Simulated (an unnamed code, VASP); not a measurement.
# Li2SiN3 in VASP and in the unnamed code

The input INCAR:

```
SYSTEM = Li2SiN3
PREC = Accurate ; ENCUT = 600
EDIFF = 1E-6 ; ISMEAR = 0
SIGMA = 0.1 ; LREAL = .FALSE.
LASPH = .TRUE. ; NELM = 60
ALGO = Normal ; ISIF = 3
LWAVE = .FALSE. ; LCHARG = .FALSE.
GGA = PE ; IBRION = 2
NSW = 100 ; EDIFFG = -0.01
```

The input KPOINTS:

```
regular mesh
0
G
  12 12 8
  0 0 0
```

Contents of POSCAR:

```
Li2SiN3
1.0
    4.9962810626      0.0000000000      0.0000000000
   -2.4981405313      4.3269063247      0.0000000000
    0.0000000000      0.0000000000      5.2303436157
Li Si N
4 2 6
Direct
    0.6666666667      0.3333333333      0.0122315807
    0.3333333333      0.6666666667      0.9877684193
    0.3333333333      0.6666666667      0.5122315807
    0.6666666667      0.3333333333      0.4877684193
    0.0000000000      0.0000000000      0.0000000000
    0.0000000000      0.0000000000      0.5000000000
    0.1536886554      0.3073773108      0.7500000000
    0.6926226892      0.8463113446      0.7500000000
    0.1536886554      0.8463113446      0.7500000000
    0.8463113446      0.6926226892      0.2500000000
    0.3073773108      0.1536886554      0.2500000000
    0.8463113446      0.1536886554      0.2500000000
```

Input for the unnamed code:

```yaml
crystal:
  lattice:
    - [4.9962810626, 0.0, 0.0]
    - [-2.4981405313, 4.3269063247, 0.0]
    - [0.0, 0.0, 5.2303436157]
  atoms:
    - { symbol: Li, position: [0.6666666667, 0.3333333333, 0.0122315807] }
    - { symbol: Li, position: [0.3333333333, 0.6666666667, 0.9877684193] }
    - { symbol: Li, position: [0.3333333333, 0.6666666667, 0.5122315807] }
    - { symbol: Li, position: [0.6666666667, 0.3333333333, 0.4877684193] }
    - { symbol: Si, position: [0.0, 0.0, 0.0] }
    - { symbol: Si, position: [0.0, 0.0, 0.5] }
    - { symbol: "N", position: [0.1536886554, 0.3073773108, 0.75] }
    - { symbol: "N", position: [0.6926226892, 0.8463113446, 0.75] }
    - { symbol: "N", position: [0.1536886554, 0.8463113446, 0.75] }
    - { symbol: "N", position: [0.8463113446, 0.6926226892, 0.25] }
    - { symbol: "N", position: [0.3073773108, 0.1536886554, 0.25] }
    - { symbol: "N", position: [0.8463113446, 0.1536886554, 0.25] }
basis:
  ecutwfc: 420
kpoints:
  mp_grid: { grid: [12, 12, 8] }
hamiltonian:
  xc: pbe
scf:
  occupations: { method: gaussian, width: 0.1 }
output:
  forces: true
  stress: true
  eigenvalues: true
relax:
  adjacent_minimum: "off"
  f_tol: 0.01
  max_steps: 80
  cell: { stress_tol: 0.05 }
```

Change from the starting cell: species swapped into the Nb2Co3Ge type (P6_3/mmc, No. 194).

Alike in both runs: task relaxation of cell and atoms; functional PBE; k mesh 12 × 12 × 8; occupations gaussian, width 0.1 eV; no spin polarisation.

```csv
,VASP,unnamed code
version,VASP 6.6.1,unnamed code
potentials or method,"VASP PAW PBE potentials, release 64 (Li_sv, Si, N)","scalar-relativistic, plane waves, PAW"
plane-wave cutoff (eV),600,420
valence electrons in the cell,50,50
```

VASP gave:

- gap on the k mesh at the Fermi level, each at its own relaxed structure (eV): none
- relaxed volume (Å³/atom): 9.49
- relaxed length of the cell vector where the two differ most in proportion (Å): 5.018

Task: Which values does the unnamed code return?

Result: gap on the k mesh at the Fermi level, each at its own relaxed structure (eV): none; relaxed volume (Å³/atom): 9.52; relaxed length of the cell vector where the two differ most in proportion (Å): 5.026.

A gap of «none» marks a metal or a gap that the smearing closes.

Noted on VASP's run: the cutoff is under 1.25 times that of the potentials, so the pressure is a little rough.

Run times:

- unnamed code: 235 s of wall time on 1 thread of an Intel Xeon at 2.5 GHz (Skylake/Cascade Lake), started by `dft run input.yaml --threads 1 --pin off --max-ram 2560MiB --backend cpu --events-out ev --progress --plain --runs-dir out`.

Each run was timed once on a shared host, so it is rough. The unnamed code's time covers its whole relaxation, of 5 steps. The unnamed code was a development build. These times show the scale of the cost.
